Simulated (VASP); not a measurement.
WCl5: relaxation of the atoms with r2SCAN+D4

The system is WCl5, in a box.

```
CELL_PARAMETERS angstrom
14.00000 0.00000 0.00000
0.00000 14.00000 0.00000
0.00000 0.00000 14.00000
ATOMIC_POSITIONS crystal
W 0.50000 0.50000 0.50000
Cl 0.50000 0.50000 0.66071
Cl 0.50000 0.50000 0.33929
Cl 0.66071 0.50000 0.50000
Cl 0.41964 0.63918 0.50000
Cl 0.41964 0.36082 0.50000
```

```json
{
 "Program": "VASP 6.6.1",
 "Task": "relaxation of the atoms",
 "Functional": "r2SCAN",
 "Dispersion": "D4",
 "Potentials or basis": "VASP PAW PBE potentials, release 64 (W_sv, Cl)",
 "Cutoff": "500 eV",
 "k mesh": "1 × 1 × 1",
 "Occupations": "gaussian, width 0.05 eV",
 "Spin": "collinear spin",
 "Starting moments": "[1.0, 0.0, 0.0, 0.0, 0.0, 0.0] μB",
 "Dipole correction": "no",
 "Further INCAR settings": "ALGO = Normal; EDIFF = 1e-07; IBRION = 2; EDIFFG = -0.01; NSW = 80"
}
```

```json
{
  "Energy gained by relaxing": "12.8 meV/atom",
  "Ionic steps": "25",
  "Largest force after relaxing": "0.007 eV/Å",
  "Gap between the frontier levels": "0.53 eV",
  "Net moment": "1.00 μB per cell",
  "Site moments": "W +0.75; Cl +0.04, -0.02, +0.01 (each value once) μB",
  "Valence electrons inside the program's atomic spheres": "W 11.80; Cl 5.15, 5.16 (each value once)",
  "Dispersion energy per atom": "-0.014 eV"
}
```

Forces on the atoms (eV/Å):
```
W    0.001  0.000  0.000
Cl   0.004  0.000 -0.004
Cl   0.004  0.000  0.004
Cl  -0.004  0.000  0.000
Cl  -0.002  0.007  0.000
Cl  -0.002 -0.007  0.000
```

The path:
| step | energy change (eV) | largest force (eV/Å) | pressure (GPa) |
| --- | --- | --- | --- |
| 1 | 0.0000 | 1.0369 | 0.06 |
| 2 | -0.0634 | 0.3126 | -0.01 |
| 3 | -0.0636 | 0.3730 | -0.01 |
| 4 | -0.0685 | 0.4796 | -0.02 |
| 5 | -0.0707 | 0.1725 | -0.02 |
| 6 | -0.0729 | 0.0957 | -0.01 |
| 7 | -0.0737 | 0.1665 | 0.00 |
| 8 | -0.0754 | 0.0772 | 0.00 |
| 9 | -0.0761 | 0.0354 | -0.01 |
| 10 | -0.0761 | 0.0289 | -0.01 |
| 11 | -0.0761 | 0.0687 | -0.01 |
| 12 | -0.0762 | 0.0273 | -0.01 |
| 13 | -0.0763 | 0.0190 | -0.01 |
| 14 | -0.0764 | 0.0320 | 0.00 |
| 15 | -0.0763 | 0.0652 | 0.00 |
| 16 | -0.0764 | 0.0426 | 0.00 |
| 17 | -0.0764 | 0.0414 | 0.00 |
| 18 | -0.0766 | 0.0378 | 0.00 |
| 19 | -0.0768 | 0.0304 | 0.00 |
| 20 | -0.0770 | 0.0404 | -0.01 |
| 21 | -0.0771 | 0.0285 | -0.01 |
| 22 | -0.0771 | 0.0340 | -0.01 |
| 23 | -0.0771 | 0.0176 | -0.01 |
| 24 | -0.0771 | 0.0122 | -0.01 |
| 25 | -0.0771 | 0.0072 | -0.01 |

Final structure:
```
CELL_PARAMETERS angstrom
14.00000 0.00000 0.00000
0.00000 14.00000 0.00000
0.00000 0.00000 14.00000
ATOMIC_POSITIONS crystal
W 0.50280 0.50000 0.50000
Cl 0.50044 0.50000 0.66506
Cl 0.50044 0.50000 0.33494
Cl 0.66196 0.50000 0.50000
Cl 0.41718 0.63496 0.50000
Cl 0.41718 0.36504 0.50000
```

Levels at points of the mesh, in eV from the valence-band top:
Spin up:
| k point | band 23 | band 24 | band 25 | band 26 | band 27 | band 28 |
| --- | --- | --- | --- | --- | --- | --- |
| (0.00, 0.00, 0.00) | -2.27 | -2.24 | 0.00 | 0.53 | 1.35 | 1.51 |
Spin down:
```csv
k point,band 21,band 22,band 23,band 24,band 25,band 26,band 27,band 28
"(0.00, 0.00, 0.00)",-2.62,-2.45,-2.24,-2.05,0.90,1.61,1.66,1.82
```

It took 69 min on 4 MPI ranks on Intel(R) Xeon(R) 6975P-C (Granite Rapids), on a shared host, peak memory 1.3 GiB a rank.

Caveat: the PAW data sets were made with another functional, which shifts forces and pressure a little; spin-orbit coupling is left out, which moves the levels of the heavy elements.
